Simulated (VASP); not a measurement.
# ZnSe (R3m) in VASP: a series of runs

The runs below take ZnSe through single point, with LDA.

Program: VASP 6.6.1. These are calculated values, not measurements. Logs are shortened: lines on timing, memory, paths and dates and some standing lists are left out, and cuts for length are marked.

## (1) The cell of the first run

Symmetry: R3m, No. 160, trigonal system. Conventional cell: a = 3.988 Å, b = 3.988 Å, c = 9.915 Å, α = 90.00°, β = 90.00°, γ = 120.00°. Within 3.2 Å of Zn (site symmetry 3m) lie 4 Se at 2.45 to 2.48 Å. Se (site symmetry 3m) has 4 Zn at 2.45 to 2.48 Å within 3.2 Å.

## (2) Single point, LDA

INCAR

```
SYSTEM = ZnSe
PREC     = Accurate       ! precision mode
ENCUT    = 500            ! plane-wave cutoff, eV
EDIFF    = 1E-6           ! SCF threshold, eV
ISMEAR   = 0              ! smearing method
SIGMA    = 0.02           ! smearing width, eV
LREAL    = .False.        ! projectors in reciprocal space
LASPH    = .True.         ! aspherical terms in the spheres
NELM     = 120            ! most SCF steps
ALGO     = Normal         ! electronic algorithm
ISIF     = 2              ! what is computed and relaxed
LWAVE    = .False.        ! write WAVECAR
LCHARG   = .True.         ! write CHGCAR
LELF     = .True.         ! ELF
LVHAR    = .True.       
NBANDS   = 16             ! bands
GGA_COMPAT= .False.
```

KPOINTS

```
regular mesh
0
Gamma
  6 6 6
  0 0 0
```

POSCAR

```
ZnSe
1.0
    0.0283380000      2.8479690000      2.8479690000
    2.8479690000      0.0283380000      2.8479690000
    2.8479690000      2.8479690000      0.0283380000
Zn Se
1 1
Direct
    0.0000000000      0.0000000000      0.0000000000
    0.2500000000      0.2500000000      0.2500000000
```

Potentials or basis: VASP PAW LDA potentials, release 64 (Zn, Se).

Run with:

```
cat potpaw_LDA.64/Zn/POTCAR potpaw_LDA.64/Se/POTCAR > POTCAR
mpirun -np 1 vasp_std > vasp.out
```

OUTCAR:

```text
SYSTEM = ZnSe
   PREC = Accurate
   ENCUT = 500
   EDIFF = 1E-6
   ISMEAR = 0
   LREAL = .False.
   LASPH = .True.
   NELM = 120
   ISIF = 2

 ion  position               nearest neighbor table
   1  0.000  0.000  0.000-   2 2.45   2 2.45   2 2.45   2 2.48
   2  0.250  0.250  0.250-   1 2.45   1 2.45   1 2.45   1 2.48

  LATTYP: Found a trigonal (rhomboedric) cell.
 ALAT       =     4.0277360753
 COS(alpha) =     0.5099250056

  Lattice vectors:

 A1 = (   0.0283380000,   2.8479690000,   2.8479690000)
 A2 = (   2.8479690000,   0.0283380000,   2.8479690000)
 A3 = (   2.8479690000,   2.8479690000,   0.0283380000)

Analysis of symmetry for initial positions (statically):
=====================================================================
 Subroutine PRICEL returns:
 Original cell was already a primitive cell.

 Routine SETGRP: Setting up the symmetry group for a
 trigonal (rhombohedral) supercell.

 Subroutine GETGRP returns: Found  6 space group operations
 (whereof  6 operations were pure point group operations)
 out of a pool of 12 trial point group operations.

The static configuration has the point symmetry C_3v.

Analysis of symmetry for dynamics (positions and initial velocities):
=====================================================================
 Subroutine PRICEL returns:
 Original cell was already a primitive cell.

 Routine SETGRP: Setting up the symmetry group for a
 trigonal (rhombohedral) supercell.

 Subroutine GETGRP returns: Found  6 space group operations
 (whereof  6 operations were pure point group operations)
 out of a pool of 12 trial point group operations.

The dynamic configuration has the point symmetry C_3v.

 Subroutine INISYM returns: Found  6 space group operations
 (whereof  6 operations are pure point group operations),
 and found     1 'primitive' translations

----------------------------------------------------------------------------------------

                                     Primitive cell

  volume of cell :      45.5098

  direct lattice vectors                    reciprocal lattice vectors
     0.028338000  2.847969000  2.847969000    -0.178206030  0.176450306  0.176450306
     2.847969000  0.028338000  2.847969000     0.176450306 -0.178206030  0.176450306
     2.847969000  2.847969000  0.028338000     0.176450306  0.176450306 -0.178206030

  length of vectors
     4.027736075  4.027736075  4.027736075     0.306637914  0.306637914  0.306637914

  position of ions in fractional coordinates (direct lattice)
     0.000000000  0.000000000  0.000000000
     0.250000000  0.250000000  0.250000000

  ion indices of the primitive-cell ions
   primitive index   ion index
                 1           1
                 2           2

----------------------------------------------------------------------------------------

 KPOINTS: regular mesh

Automatic generation of k-mesh.
 Grid dimensions read from file:
 generate k-points for:    6    6    6

 Generating k-lattice:

  Cartesian coordinates                     Fractional coordinates (reciprocal lattice)
    -0.029701005  0.029408384  0.029408384     0.166666667  0.000000000  0.000000000
     0.029408384 -0.029701005  0.029408384     0.000000000  0.166666667  0.000000000
     0.029408384  0.029408384 -0.029701005     0.000000000  0.000000000  0.166666667

  Length of vectors
     0.051106319  0.051106319  0.051106319

  Shift w.r.t. Gamma in fractional coordinates (k-lattice)
     0.000000000  0.000000000  0.000000000

 Subroutine IBZKPT returns following result:
 ===========================================

 Found     32 irreducible k-points:

 Following reciprocal coordinates:
            Coordinates               Weight
  0.000000  0.000000  0.000000      1.000000
  0.166667  0.000000  0.000000      6.000000
  0.333333  0.000000  0.000000      6.000000
  0.500000  0.000000  0.000000      3.000000
  0.166667  0.166667  0.000000      6.000000
  0.333333  0.166667  0.000000     12.000000
[... 16 lines left out ...]
  0.500000  0.500000  0.166667      6.000000
 -0.333333  0.500000  0.166667     12.000000
 [... further k-points ...]
   k-points           NKPTS =     32   k-points in BZ     NKDIM =     32   number of bands    NBANDS=     16
   number of dos      NEDOS =    301   number of ions     NIONS =      2
   total plane-waves  NPLWV =  27000
   dimension x,y,z NGX =    30 NGY =   30 NGZ =   30
   dimension x,y,z NGXF=    60 NGYF=   60 NGZF=   60
   ions per type =               1   1
   NGX,Y,Z   is equivalent  to a cutoff of  12.38, 12.38, 12.38 a.u.
   NGXF,Y,Z  is equivalent  to a cutoff of  24.77, 24.77, 24.77 a.u.
 SYSTEM =  ZnSe
   PREC   = accura    normal or accurate (medium, high low for compatibility)
   ISTART =      0    job   : 0-new  1-cont  2-samecut
   ICHARG =      2    charge: 1-file 2-atom 10-const
   ISPIN  =      1    spin polarized calculation?
   LNONCOLLINEAR =      F non collinear calculations
   LSORBIT =      F    spin-orbit coupling
   LASPH  =      T    aspherical Exc in radial PAW
   ENCUT  =  500.0 eV  36.75 Ry    6.06 a.u.   7.34  7.34  7.34*2*pi/ulx,y,z
   NELM   =    120;   NELMIN=  2; NELMDL= -5     # of ELM steps
   EDIFF  = 0.1E-05   stopping-criterion for ELM
   LREAL  =      F    real-space projection
   EDIFFG = 0.1E-04   stopping-criterion for IOM
   NSW    =      0    number of steps for IOM
   IBRION =     -1    ionic relax: 0-MD 1-quasi-New 2-CG
   NFREE  =      0    steps in history (QN), initial steepest desc. (CG)
   ISIF   =      2    stress and relaxation
   ISYM   =      2    0-nonsym 1-usesym 2-fastsym
   POTIM  = 0.5000    time-step for ionic-motion
   TEBEG  =    0.0;   TEEND  =   0.0 temperature during run
   PSTRESS=    0.0 pullay stress
   NELECT =      18.0000    total number of electrons
   NUPDOWN=      -1.0000    fix difference up-down
   EMIN   =  10.00;   EMAX   =-10.00  energy-range for DOS
   EFERMI =   0.00;   METHOD = LEGACY
   ISMEAR =     0;   SIGMA  =   0.02  broadening in eV -4-tet -1-fermi 0-gaus
   EFERMI_NEDOS =   21; number of points for ismear=-14 and -15
   IALGO  =     38    algorithm
   IMIX   =      4    mixing-type and parameters
     AMIX     =   0.40;   BMIX     =  1.00
     AMIX_MAG =   1.60;   BMIX_MAG =  1.00
  volume/ion in A,a.u.               =      22.75       153.56
  Fermi-wavevector in a.u.,A,eV,Ry     =   1.201703  2.270890 19.648052  1.444091
  Thomas-Fermi vector in A             =   2.337505
   LORBIT       =      0    0 simple, 1 ext, 2 COOP (PROOUT), +10 PAW based schemes
   GGA     = CA    functional components
   LHFCALC =     F    Hartree Fock is set to
   AEXX    =    0.0000 exact exchange contribution
   IVDW    =     0    specifies the selected vdW correction
   LEPSILON=     F    determine dielectric tensor
   LRPA    =     F    only Hartree local field effects (RPA)
 non-spin polarized calculation
 Gauss-broadening in eV      SIGMA  =   0.02
  energy-cutoff  :      500.00
  volume of cell :       45.51
 maximum number of plane-waves:      1171
 NGX is ok and might be reduce to    30
   NGX = 15   NGY = 15   NGZ = 15

 number of electron      18.0000009 magnetization

 Free energy of the ion-electron system (eV)
  ---------------------------------------------------
  ext. energy  EPLUGINS =         0.00000000
  ---------------------------------------------------
  free energy    TOTEN  =        -7.34208281 eV

  energy without entropy =       -7.34208281  energy(sigma->0) =       -7.34208281

 E-fermi :   1.6407     XC(G=0):  -9.6982

 val. band max:        1.5303869443   @ k =   0.0000   0.0000   0.0000
 cond. band min:       2.5775344289   @ k =   0.0000   0.0000   0.0000
 fundamental gap:      1.0471474846
 Fermi energy:         1.6406984890

 k-point     1 :       0.0000    0.0000    0.0000
  band No.  band energies     occupation
      1     -11.7783      2.00000
      2      -5.1725      2.00000
      3      -5.1725      2.00000
      4      -5.1632      2.00000
      5      -4.8104      2.00000
      6      -4.8104      2.00000
[... 8 lines left out ...]
     15      12.9865      0.00000
     16      12.9865      0.00000

 k-point     2 :       0.1667    0.0000    0.0000
  band No.  band energies     occupation
      1     -11.6006      2.00000
      2      -5.1561      2.00000
      3      -5.1455      2.00000
      4      -5.1369      2.00000
      5      -4.8128      2.00000
      6      -4.8121      2.00000
[... 8 lines left out ...]
     15      11.9459      0.00000
     16      12.2799      0.00000

 k-point     3 :       0.3333    0.0000    0.0000
  band No.  band energies     occupation
      1     -11.2013      2.00000
      2      -5.1003      2.00000
      3      -5.0946      2.00000
      4      -4.9993      2.00000
      5      -4.8052      2.00000
      6      -4.8035      2.00000
[... 8 lines left out ...]
     15      12.3977      0.00000
     16      12.5814      0.00000

 k-point     4 :       0.5000    0.0000    0.0000
  band No.  band energies     occupation
      1     -10.9731      2.00000
      2      -5.0840      2.00000
      3      -5.0791      2.00000
      4      -4.7935      2.00000
      5      -4.7912      2.00000
      6      -4.6478      2.00000
[... 8 lines left out ...]
     15      14.4243      0.00000
     16      14.6962      0.00000

 k-point     5 :       0.1667    0.1667    0.0000
  band No.  band energies     occupation
      1     -11.5440      2.00000
      2      -5.1803      2.00000
      3      -5.1220      2.00000
      4      -5.1138      2.00000
      5      -4.8287      2.00000
      6      -4.7985      2.00000
[... 8 lines left out ...]
     15      13.2956      0.00000
     16      13.3786      0.00000

 k-point     6 :       0.3333    0.1667    0.0000
  band No.  band energies     occupation
      1     -11.2166      2.00000
      2      -5.1328      2.00000
      3      -5.0617      2.00000
      4      -5.0483      2.00000
      5      -4.8217      2.00000
      6      -4.7887      2.00000
[... 8 lines left out ...]
     15      13.6487      0.00000
     16      13.9052      0.00000
[... 267 lines left out ...]
 k-point    21 :      -0.3333    0.3333    0.1667
  band No.  band energies     occupation
      1     -10.7784      2.00000
      2      -5.0578      2.00000
      3      -5.0059      2.00000
      4      -4.8453      2.00000
      5      -4.8159      2.00000
      6      -4.5620      2.00000
[... 8 lines left out ...]
     15      14.4891      0.00000
     16      15.6195      0.00000

 k-point    22 :      -0.1667    0.3333    0.1667
  band No.  band energies     occupation
      1     -10.9268      2.00000
      2      -5.0738      2.00000
      3      -5.0331      2.00000
      4      -4.9343      2.00000
      5      -4.7949      2.00000
      6      -4.7394      2.00000
[... 8 lines left out ...]
     15      14.3105      0.00000
     16      15.8198      0.00000

 k-point    23 :       0.5000    0.5000    0.1667
  band No.  band energies     occupation
      1     -10.7965      2.00000
      2      -5.1051      2.00000
      3      -4.9698      2.00000
      4      -4.9247      2.00000
      5      -4.7763      2.00000
      6      -4.6540      2.00000
[... 8 lines left out ...]
     15      14.8951      0.00000
     16      15.5989      0.00000

 k-point    24 :      -0.3333    0.5000    0.1667
  band No.  band energies     occupation
      1     -10.7101      2.00000
      2      -5.0720      2.00000
      3      -4.9604      2.00000
      4      -4.8870      2.00000
      5      -4.7961      2.00000
      6      -4.5365      2.00000
[... 8 lines left out ...]
     15      15.2042      0.00000
     16      15.5412      0.00000

 [... further k-points ...]

------------------------ aborting loop because EDIFF is reached ----------------------------------------

  FORCE on cell =-STRESS in cart. coord.  units (eV):
  Direction    XX          YY          ZZ          XY          YZ          ZX
  --------------------------------------------------------------------------------------
  -------------------------------------------------------------------------------------
  Total       -0.8653427     -0.8653427     -0.8653427     -0.1522459     -0.1522459     -0.1522459
  in kB      -30.4644683    -30.4644683    -30.4644683     -5.3598322     -5.3598322     -5.3598322
  external PRESSURE =     -30.4644683 kB  Pullay stress =       0.0000000 kB

 VOLUME and BASIS-vectors are now :
 -----------------------------------------------------------------------------
  energy-cutoff  :      500.00
  volume of cell :       45.51
      direct lattice vectors                 reciprocal lattice vectors
     0.028338000  2.847969000  2.847969000    -0.178206030  0.176450306  0.176450306
     2.847969000  0.028338000  2.847969000     0.176450306 -0.178206030  0.176450306
     2.847969000  2.847969000  0.028338000     0.176450306  0.176450306 -0.178206030

 POSITION                                       TOTAL-FORCE (eV/Angst)
 -----------------------------------------------------------------------------------
      0.00000      0.00000      0.00000         0.042247      0.042247      0.042247
      1.43107      1.43107      1.43107        -0.042247     -0.042247     -0.042247
 -----------------------------------------------------------------------------------
    total drift:                                0.000054      0.000054      0.000054

  FREE ENERGIE OF THE ION-ELECTRON SYSTEM (eV)
  ---------------------------------------------------
  free  energy   TOTEN  =        -7.3420828088 eV

  energy  without entropy=       -7.3420828088  energy(sigma->0) =       -7.34208281
```

Wall time 21 s (1 thread of AMD EPYC 7R43 (Zen 3), shared host); peak memory 0.12 GiB.

Results:

```
Free energy            : -7.3421 eV
Pressure               : -3.0 GPa
Largest force          : 0.073 eV/Å
Band gap on the k mesh : 1.05 eV
```

Forces on the atoms (eV/Å):
```
Zn   0.042  0.042  0.042
Se  -0.042 -0.042 -0.042
```

Stress tensor (GPa, compression positive):
```
-3.05 -0.54 -0.54
-0.54 -3.05 -0.54
-0.54 -0.54 -3.05
```

Caveat: the cell stands under tension. LDA gaps usually lie below the measured ones, often by a third to a half.

(Part 1 of 2 ends here.)
